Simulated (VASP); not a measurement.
Input of a VASP 6.6.1 run:

File INCAR:

```
SYSTEM = Zn
PREC = Accurate
ENCUT = 520
EDIFF = 1E-6
ISMEAR = -1
SIGMA = 0.1
LREAL = .FALSE.
LASPH = .TRUE.
NELM = 60
ALGO = Normal
ISIF = 2
LWAVE = .FALSE.
LCHARG = .FALSE.
NBANDS = 19
```

File KPOINTS:

```
regular mesh
0
G
  17 17 9
  0 0 0
```

Contents of POSCAR:

```
Zn
1.0
   -1.8550351733      1.5525694184      1.2451831092
    1.5525694184     -1.8550351733      1.2451831092
    3.1454184619      3.1454184619     -1.7991496931
Zn
2
Direct
    0.9505988317      0.0494011683      1.0000000000
    0.7994011683      0.2005988317      0.5000000000
```

Potentials or basis: VASP PAW LDA potentials, release 64 (Zn).

Launch:

```bash
$ cat potpaw_LDA.64/Zn/POTCAR > POTCAR
$ mpirun -np 1 vasp_std > vasp.out
```

Task: Predict the band gap on the k mesh.

Result: Zero (bands 12 and 13 overlap by 2.44 eV).

Task: Predict the pressure.

Result: 11.6 GPa.

Forces in eV/Å, atoms in the order of the input:
```
Zn  -0.054  0.054  0.000
Zn   0.054 -0.054  0.000
```

Caveat: the cell stands under pressure.

Time and hardware: the LDA single point behind this (2 atoms in its input) took 2.8 min on one MPI rank of Intel Xeon Platinum 8488C (Sapphire Rapids). The host was shared with other jobs, which can slow a run.
